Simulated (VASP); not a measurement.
Write the native input for VASP 6.6.1 that does the following.

```yaml
Task: electric field gradients
Functional: PBE
Potentials_or_basis: VASP PAW PBE potentials, release 64 (Mg, Si)
Cutoff: 520 eV
k_mesh: 9 × 9 × 9
Occupations: fermi-dirac, width 0.05 eV
Spin: no spin polarisation
Dipole_correction: no
Further_INCAR_settings: ALGO = Normal; EDIFF = 1e-08; NBANDS = 11
```

The structure of Mg2Si lies in POSCAR:

```
Mg2Si
1.0
    0.0000000000      3.1843143014      3.1843143014
    3.1843143014      0.0000000000      3.1843143014
    3.1843143014      3.1843143014      0.0000000000
Mg Si
2 1
Direct
    0.2500000000      0.2500000000      0.2500000000
    0.7500000000      0.7500000000      0.7500000000
    0.0000000000      0.0000000000      0.0000000000
```

One way to write it, as run:

INCAR

```
ALGO = Normal
EDIFF = 1E-8
ENCUT = 520
GGA = PE
GGA_COMPAT = False
ISIF = 2
ISMEAR = -1
LASPH = True
LCHARG = False
LEFG = True
LREAL = False
LWAVE = False
NBANDS = 11
NELM = 120
PREC = Accurate
SIGMA = 0.05
```

KPOINTS

```
k-points
0
Gamma
  9 9 9
```

Potentials or basis: VASP PAW PBE potentials, release 64 (Mg, Si).

Launch:

```bash
$ cat potpaw_PBE.64/Mg/POTCAR potpaw_PBE.64/Si/POTCAR > POTCAR
$ mpirun -np 1 vasp_std > vasp.out
```

Results of the run:

| Item | Value |
| --- | --- |
| Pressure | -0.2 GPa |
| Band gap on the k mesh | 0.30 eV (least direct gap 1.83 eV) |
| Largest electric field gradient by atom | under 0.05 V/Å² on every atom |

Caveat: semilocal functionals underestimate gaps, and a narrow one can read as zero; an odd mesh through Γ misses points on the zone boundary, where band edges can lie.

It took 21 s on 1 thread of Intel(R) Xeon(R) Platinum 8375C CPU @ 2.90GHz (Ice Lake), with other jobs on the host, peak memory 0.21 GiB.
